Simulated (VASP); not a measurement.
# Al9H in VASP: notebook, part 2 of 2

VASP 6.6.1. Earlier steps stand in the parts before.

## 3. Single point, PBE

INCAR

```
SYSTEM = Al9H
PREC = Accurate
ENCUT = 520
EDIFF = 1E-6
ISMEAR = 0
SIGMA = 0.1
LREAL = Auto
LASPH = .TRUE.
NELM = 80
ALGO = Normal
ISIF = 2
LWAVE = .FALSE.
LCHARG = .TRUE.
LDIPOL = .TRUE.
IDIPOL = 3
DIPOL = 0.5 0.5 0.297
GGA = PE
LELF = .TRUE.
LVHAR = .TRUE.
LVACPOTAV = .TRUE.
NBANDS = 44
```

KPOINTS

```
regular mesh
0
G
  5 3 1
  0 0 0
```

POSCAR

```
Al9H
1.0
    5.7086446660      0.0000000000      0.0000000000
   -1.4271611665      9.7033329366      0.0000000000
    0.0000000000      0.0000000000     22.7902708839
Al H
18 2
Direct
    0.2662242802      0.0648971207      0.1755134908
    0.7662242802      0.0648971207      0.1755134908
    0.3354843969      0.3419375876      0.2192156219
    0.8354843969      0.3419375876      0.2192156219
    0.1493364202      0.5973456810      0.2279560482
    0.6493364202      0.5973456810      0.2279560482
    0.4631884436      0.8527537744      0.2366964744
    0.9631884436      0.8527537744      0.2366964744
    0.0319869115      0.1277383811      0.2808269846
    0.5319869115      0.1277383811      0.2808269846
    0.0997952748      0.4042696946      0.3301089530
    0.5997952748      0.4042696946      0.3301089530
    0.4144272444      0.6597110304      0.3369829646
    0.9144272444      0.6597110304      0.3369829646
    0.2263180843      0.9111292163      0.3449343063
    0.7263180843      0.9111292163      0.3449343063
    0.2962616061      0.1814597108      0.3857027821
    0.7962616061      0.1814597108      0.3857027821
    0.6062804321      0.2895852829      0.4335302083
    0.6062804321      0.5597804756      0.4335302083
```

Potentials or basis: VASP PAW PBE potentials, release 64 (Al, H).

Command:

```console
> cat potpaw_PBE.64/Al/POTCAR potpaw_PBE.64/H/POTCAR > POTCAR
> mpirun -np 1 vasp_std > vasp.out
```

OUTCAR:

```text
SYSTEM = Al9H
   PREC = Accurate
   ENCUT = 520
   EDIFF = 1E-6
   ISMEAR = 0
   LREAL = Auto
   LASPH = .TRUE.
   NELM = 80
   ISIF = 2
   GGA = PE

 ion  position               nearest neighbor table
   1  0.266  0.065  0.176-   2 2.85   2 2.85   9 2.86  10 2.86   3 2.87   7 2.87   8 2.87
   2  0.766  0.065  0.176-   1 2.85   1 2.85  10 2.86   9 2.86   4 2.87   8 2.87   7 2.87
   3  0.335  0.342  0.219-   4 2.85   4 2.85   1 2.87   6 2.87   5 2.87   9 2.89  10 2.89  12 2.96
                            11 2.97
   4  0.835  0.342  0.219-   3 2.85   3 2.85   2 2.87   5 2.87   6 2.87  10 2.89   9 2.89  11 2.96
                            12 2.97
   5  0.149  0.597  0.228-   6 2.85   6 2.85   8 2.87   4 2.87   7 2.87   3 2.87  13 2.93  14 2.93
                            11 2.99
   6  0.649  0.597  0.228-   5 2.85   5 2.85   7 2.87   3 2.87   8 2.87   4 2.87  14 2.93  13 2.93
                            12 2.99
   7  0.463  0.853  0.237-  10 2.85   8 2.85   8 2.85   6 2.87   5 2.87   1 2.87   2 2.87  16 2.90
                            15 2.91  13 2.96
   8  0.963  0.853  0.237-   9 2.85   7 2.85   7 2.85   5 2.87   6 2.87   2 2.87   1 2.87  15 2.90
                            16 2.91  14 2.96
   9  0.032  0.128  0.281-  18 2.83  17 2.83   8 2.85  10 2.85  10 2.85   1 2.86   2 2.86   3 2.89
                             4 2.89  11 2.91  15 2.93  16 2.93
  10  0.532  0.128  0.281-  17 2.83  18 2.83   7 2.85   9 2.85   9 2.85   2 2.86   1 2.86   4 2.89
                             3 2.89  12 2.91  16 2.93  15 2.93
  11  0.100  0.404  0.330-  12 2.85  12 2.85  14 2.86  13 2.87  18 2.88  17 2.89   9 2.91   4 2.96
                             3 2.97   5 2.99
  12  0.600  0.404  0.330-  11 2.85  11 2.85  13 2.86  14 2.87  17 2.88  18 2.89  10 2.91   3 2.96
                             4 2.97   6 2.99
  13  0.414  0.660  0.337-  16 2.83  15 2.83  14 2.85  14 2.85  12 2.86  11 2.87   5 2.93   6 2.93
                             7 2.96
  14  0.914  0.660  0.337-  15 2.83  16 2.83  13 2.85  13 2.85  11 2.86  12 2.87   6 2.93   5 2.93
                             8 2.96
  15  0.226  0.911  0.345-  17 2.78  14 2.83  13 2.83  16 2.85  16 2.85   8 2.90   7 2.91   9 2.93
                            10 2.93
  16  0.726  0.911  0.345-  18 2.78  13 2.83  14 2.83  15 2.85  15 2.85   7 2.90   8 2.91  10 2.93
                             9 2.93
  17  0.296  0.181  0.386-  15 2.78  10 2.83   9 2.83  18 2.85  18 2.85  12 2.88  11 2.89
  18  0.796  0.181  0.386-  19 1.96  16 2.78   9 2.83  10 2.83  17 2.85  17 2.85  11 2.88  12 2.89

  19  0.606  0.290  0.434-  18 1.96
  20  0.606  0.560  0.434-

  LATTYP: Found a simple monoclinic cell.
 ALAT       =     5.7086446660
 B/A-ratio  =     3.9922384764
 C/A-ratio  =     1.7180478088
 COS(beta)  =    -0.1455139949

  Lattice vectors:

 A1 = (   5.7086446660,   0.0000000000,   0.0000000000)
 A2 = (   0.0000000000,   0.0000000000, -22.7902708839)
 A3 = (  -1.4271611665,   9.7033329366,   0.0000000000)

Analysis of symmetry for initial positions (statically):
=====================================================================
 Subroutine PRICEL returns:
 Original cell was already a primitive cell.

 Routine SETGRP: Setting up the symmetry group for a
 simple monoclinic supercell.

 Subroutine GETGRP returns: Found  1 space group operations
 (whereof  1 operations were pure point group operations)
 out of a pool of  4 trial point group operations.

The static configuration has the point symmetry C_1 .

Analysis of symmetry for dynamics (positions and initial velocities):
=====================================================================
 Subroutine PRICEL returns:
[... 117 lines left out ...]
   NGXF,Y,Z  is equivalent  to a cutoff of  24.46, 27.12, 26.26 a.u.
 SYSTEM =  Al9H
   PREC   = accura    normal or accurate (medium, high low for compatibility)
   ISTART =      0    job   : 0-new  1-cont  2-samecut
   ICHARG =      2    charge: 1-file 2-atom 10-const
   ISPIN  =      1    spin polarized calculation?
   LNONCOLLINEAR =      F non collinear calculations
   LSORBIT =      F    spin-orbit coupling
   LASPH  =      T    aspherical Exc in radial PAW
   ENCUT  =  520.0 eV  38.22 Ry    6.18 a.u.  10.61 18.24 42.37*2*pi/ulx,y,z
   NELM   =     80;   NELMIN=  2; NELMDL= -5     # of ELM steps
   EDIFF  = 0.1E-05   stopping-criterion for ELM
   LREAL  =      T    real-space projection
   EDIFFG = 0.1E-04   stopping-criterion for IOM
   NSW    =      0    number of steps for IOM
   IBRION =     -1    ionic relax: 0-MD 1-quasi-New 2-CG
   NFREE  =      0    steps in history (QN), initial steepest desc. (CG)
   ISIF   =      2    stress and relaxation
   ISYM   =      2    0-nonsym 1-usesym 2-fastsym
   POTIM  = 0.5000    time-step for ionic-motion
   TEBEG  =    0.0;   TEEND  =   0.0 temperature during run
   PSTRESS=    0.0 pullay stress
   NELECT =      56.0000    total number of electrons
   NUPDOWN=      -1.0000    fix difference up-down
   EMIN   =  10.00;   EMAX   =-10.00  energy-range for DOS
   EFERMI =   0.00;   METHOD = LEGACY
   ISMEAR =     0;   SIGMA  =   0.10  broadening in eV -4-tet -1-fermi 0-gaus
   EFERMI_NEDOS =   21; number of points for ismear=-14 and -15
   IALGO  =     38    algorithm
   IMIX   =      4    mixing-type and parameters
     AMIX     =   0.40;   BMIX     =  1.00
     AMIX_MAG =   1.60;   BMIX_MAG =  1.00
  volume/ion in A,a.u.               =      63.12       425.96
  Fermi-wavevector in a.u.,A,eV,Ry     =   0.579522  1.095137  4.569454  0.335845
  Thomas-Fermi vector in A             =   1.623262
   LORBIT       =      0    0 simple, 1 ext, 2 COOP (PROOUT), +10 PAW based schemes
   GGA     = PE    functional components
   LHFCALC =     F    Hartree Fock is set to
   AEXX    =    0.0000 exact exchange contribution
   IVDW    =     0    specifies the selected vdW correction
   LEPSILON=     F    determine dielectric tensor
   LRPA    =     F    only Hartree local field effects (RPA)
 non-spin polarized calculation
 Gauss-broadening in eV      SIGMA  =   0.10
  energy-cutoff  :      520.00
  volume of cell :     1262.42
 maximum number of plane-waves:     34026
   NGX = 21   NGY = 37   NGZ = 85

 dipolmoment           0.000000      0.000000     -0.155400 electrons x Angstroem

 number of electron      56.0000000 magnetization

 dipolmoment           0.000000      0.000000      0.174000 electrons x Angstroem

 Free energy of the ion-electron system (eV)
  ---------------------------------------------------
  ext. energy  EPLUGINS =         0.00000000
  ---------------------------------------------------
  free energy    TOTEN  =       -65.74040796 eV

  energy without entropy =      -65.68418337  energy(sigma->0) =      -65.71229566

 E-fermi :  -1.4698     XC(G=0):  -3.3868

 val. band max:       -1.5021374248   @ k =   0.0000   0.3333   0.0000
 cond. band min:      -1.4626550340   @ k =   0.4000   0.0000   0.0000
 fundamental gap:      0.0394823908
 Fermi energy:        -1.4697563064

 k-point     1 :       0.0000    0.0000    0.0000
  band No.  band energies     occupation
      1     -11.5141      2.00000
      2      -9.9972      2.00000
      3      -9.8712      2.00000
      4      -9.3101      2.00000
      5      -7.6027      2.00000
      6      -7.4472      2.00000
[... 333 lines left out ...]
     39       0.7725      0.00000
     40       0.8665      0.00000
 [bands above 40 left out]

------------------------ aborting loop because EDIFF is reached ----------------------------------------

  FORCE on cell =-STRESS in cart. coord.  units (eV):
  Direction    XX          YY          ZZ          XY          YZ          ZX
  --------------------------------------------------------------------------------------
  -------------------------------------------------------------------------------------
  Total      -13.8838457    -13.9671512     -2.9332310      1.1368850     -1.8165129      0.0674445
  in kB      -17.6204473    -17.7261731     -3.7226604      1.4428584     -2.3053966      0.0855960
  external PRESSURE =     -13.0230936 kB  Pullay stress =       0.0000000 kB

 VOLUME and BASIS-vectors are now :
 -----------------------------------------------------------------------------
  energy-cutoff  :      520.00
  volume of cell :     1262.42
      direct lattice vectors                 reciprocal lattice vectors
     5.708644666  0.000000000  0.000000000     0.175172928  0.025764343  0.000000000
    -1.427161166  9.703332937  0.000000000     0.000000000  0.103057373  0.000000000
     0.000000000  0.000000000 22.790270884     0.000000000  0.000000000  0.043878373

 POSITION                                       TOTAL-FORCE (eV/Angst)
 -----------------------------------------------------------------------------------
      1.42716      0.62972      4.00000        -0.249575      0.105971     -0.052167
      4.28148      0.62972      4.00000         0.265079      0.247854     -0.019732
      1.42716      3.31793      4.99598        -0.074937     -0.006316     -0.030700
      4.28148      3.31793      4.99598         0.074025     -0.004219     -0.112246
     -0.00000      5.79624      5.19518        -0.029744     -0.041989     -0.024157
      2.85432      5.79624      5.19518         0.029010     -0.119328      0.193620
[... 12 lines left out ...]
      3.04775      2.80994      9.88027         0.182989     -0.865667     -0.713437
      2.66214      5.43174      9.88027        -0.087695      0.089483     -1.249914
 -----------------------------------------------------------------------------------
    total drift:                               -0.005563     -0.031484     -0.004331

  FREE ENERGIE OF THE ION-ELECTRON SYSTEM (eV)
  ---------------------------------------------------
  free  energy   TOTEN  =       -65.7404079612 eV

  energy  without entropy=      -65.6841833662  energy(sigma->0) =      -65.71229566

 vacuum level on the upper side and lower side of the slab         3.339         2.771
```

It took 45 min on 1 thread of Intel Xeon 8259CL, shared host; peak memory 1.2 GiB.

Results:

```yaml
Free_energy: -65.7404 eV
Largest_force: 1.256 eV/Å
Band_gap_on_the_k_mesh: zero (bands 28 and 29 overlap by 0.56 eV)
```

Forces in eV/Å, atoms in the order of the input:
```
Al  -0.250  0.106 -0.052
Al   0.265  0.248 -0.020
Al  -0.075 -0.006 -0.031
Al   0.074 -0.004 -0.112
Al  -0.030 -0.042 -0.024
Al   0.029 -0.119  0.194
Al  -0.126 -0.022 -0.066
Al   0.081 -0.049 -0.165
Al   0.031 -0.066 -0.151
Al  -0.041  0.165  0.266
Al  -0.003 -0.119 -0.060
Al   0.002  0.160  0.306
Al   0.161 -0.143  0.657
Al  -0.058 -0.047  0.341
Al  -0.007 -0.006  0.006
Al   0.030  0.050  0.106
Al  -0.037  0.234  0.245
Al  -0.143  0.437  0.524
H    0.183 -0.866 -0.713
H   -0.088  0.089 -1.250
```

Levels at points of the mesh, in eV from the Fermi level:
```
           k point  band 24  band 25  band 26  band 27  band 28  band 29  band 30  band 31  band 32  band 33
(0.00, 0.00, 0.00)    -1.24    -1.04    -0.98    -0.74    -0.57    -0.36    -0.25     0.03     0.52     1.23
```

The gap in the log of VASP goes by the Fermi energy; the results here count the filled bands.